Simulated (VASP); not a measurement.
Here is a VASP 6.6.1 calculation.

File INCAR:

```
SYSTEM = WSe2
PREC = Accurate
ENCUT = 520
EDIFF = 1E-7
ISMEAR = 0
SIGMA = 0.02
LREAL = .FALSE.
LASPH = .TRUE.
NELM = 100
ALGO = Normal
ISIF = 2
LWAVE = .FALSE.
LCHARG = .FALSE.
GGA = PS
IVDW = 12
NBANDS = 35
```

The input KPOINTS:

```
Automatic mesh
0
G
  12 12 4
  0 0 0
```

Contents of POSCAR:

```
WSe2
1.0
    3.2789369293      0.0000000000      0.0000000000
   -1.6394684647      2.8396426782      0.0000000000
    0.0000000000      0.0000000000     12.3377054177
W Se
2 4
Direct
    0.6666666667      0.3333333333      0.2499762188
    0.3333333333      0.6666666667      0.7500237812
    0.3333333333      0.6666666667      0.3847238171
    0.6666666667      0.3333333333      0.8847709408
    0.3333333333      0.6666666667      0.1152290592
    0.6666666667      0.3333333333      0.6152761829
```

Potentials or basis: VASP PAW PBE potentials, release 64 (W_sv, Se).

Command:

```console
$ cat potpaw_PBE.64/W_sv/POTCAR potpaw_PBE.64/Se/POTCAR > POTCAR
$ mpirun -np 1 vasp_std > vasp.out
```

Question: Predict the pressure.

Answer: -2.0 GPa.

Question: Estimate the largest force.

Answer: 0.061 eV/Å.

Question: What does it give for the band gap on the k mesh?

Answer: 0.69 eV (least direct gap 1.47 eV).

Stress tensor (GPa, compression positive):
```
-3.25  0.00  0.00
 0.00 -3.25  0.00
 0.00  0.00  0.57
```

Caveat: the PAW data sets were made with another functional, which shifts forces and pressure a little; spin-orbit coupling is left out, which moves the levels of the heavy elements. A k mesh can miss the band edges.

Cost: the PBEsol+D3(BJ) single point behind this (6 atoms in its input) took 88 s of wall time on one MPI rank of Intel Xeon 6975P-C (Granite Rapids). The host was shared with other jobs.
